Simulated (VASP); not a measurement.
B:

```xyz
6
Lattice="3.4151 0.0000 0.0000 0.0000 3.4151 0.0000 0.0000 0.0000 3.4151" Properties=species:S:1:pos:R:3 pbc="T T T"
B     0.8538    1.7076    0.0000
B     2.5614    1.7076    0.0000
B     0.0000    0.8538    1.7076
B     0.0000    2.5614    1.7076
B     1.7076    0.0000    0.8538
B     1.7076    0.0000    2.5614
```

The cell was generated, and may not be a known phase.

| Quantity | Value |
| --- | --- |
| Program | VASP 6.6.1 |
| Task | relaxation of cell and atoms |
| Functional | PBE |
| Potentials or basis | VASP PAW PBE potentials, release 64 (B) |
| Cutoff | 600 eV |
| k mesh | 6 × 6 × 6 |
| Occupations | gaussian, width 0.1 eV |
| Spin | no spin polarisation |

At the start: pressure 4.9 GPa; volume 6.64 Å³/atom.

Question: How do energy, volume and symmetry change on relaxing?

Answer: Over 3 steps the energy falls by 2.3 meV/atom and the volume is 6.79 Å³/atom (+2.2 %); space group Pm-3n (No. 223, to 0.1 Å) before and after.

Step by step:
```tsv
step	energy change (eV)	largest force (eV/Å)	pressure (GPa)	volume (Å³)
1	0.0000	0.0000	4.94	39.83
2	-0.0122	0.0000	-1.54	41.02
3	-0.0136	0.0000	0.00	40.73
```

Final structure:
```yaml
crystal:
  lattice:
    - [3.44054, 0.00000, 0.00000]
    - [0.00000, 3.44054, 0.00000]
    - [0.00000, 0.00000, 3.44054]
  atoms:
    - { symbol: B, position: [0.25000, 0.50000, 0.00000] }
    - { symbol: B, position: [0.75000, 0.50000, 0.00000] }
    - { symbol: B, position: [0.00000, 0.25000, 0.50000] }
    - { symbol: B, position: [0.00000, 0.75000, 0.50000] }
    - { symbol: B, position: [0.50000, 0.00000, 0.25000] }
    - { symbol: B, position: [0.50000, 0.00000, 0.75000] }
```

Cost: the PBE cell relaxation behind this (6 atoms in its input) took 16 s of wall time on one MPI rank of AMD EPYC 9R45 (Zen 5). Command: `mpirun -np 1 vasp_std > vasp.out`. The host was shared, so the time is rough.
